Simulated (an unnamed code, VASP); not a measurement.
**One calculation of As, two programs**

```
As
1.0
     1.82500   -5.50000    0.00000
     1.82500    5.50000    0.00000
     0.00000    0.00000    4.47000
As
4
Direct
  0.11000 0.89000 0.94000
  0.61000 0.39000 0.56000
  0.89000 0.11000 0.06000
  0.39000 0.61000 0.44000
```

Alike in both runs: task single point; functional PBEsol; k mesh 6 × 6 × 4; occupations gaussian, width 0.1 eV; no spin polarisation.

|  | VASP | unnamed code |
| --- | --- | --- |
| version | VASP 6.6.1 | unnamed code |
| potentials or method | VASP PAW PBE potentials, release 64 (As) | scalar-relativistic, plane waves, PAW |
| plane-wave cutoff (eV) | 500 | 420 |
| valence electrons in the cell | 20 | 60 |

The unnamed code gave:

- gap on the k mesh at the Fermi level (eV): 0.22
- least direct gap on the mesh (eV): 0.51
- pressure (GPa): -0.3
- traceless stress, the component that is largest in VASP (GPa): 1.53
- rms of the force components (eV/Å): 0.052

Q: Estimate VASP's values.

A: gap on the k mesh at the Fermi level (eV): 0.21; least direct gap on the mesh (eV): 0.52; pressure (GPa): 0.1; traceless stress, the component that is largest in VASP (GPa): 1.52; rms of the force components (eV/Å): 0.047.

VASP's potentials were made for PBE, not for PBEsol. Atom by atom the forces differ by 0.043 eV/Å (rms over components). The functional is the same, so the differences come from potentials, cutoffs and numerics. VASP's potentials hold 20 valence electrons a cell and the unnamed code's 60, so a difference there can come from the potentials and not from the codes.

Run times:

- unnamed code: 4.3 s of wall time on 1 thread of an AMD EPYC 9B14 (Zen 4), started by `dft run input.yaml --threads 1 --pin off --max-ram 2560MiB --backend cpu --events-out ev --progress --plain --runs-dir out`.

Each run was timed once on a shared host, so it is rough. A time includes anything else that the run computed. The unnamed code was a development build.
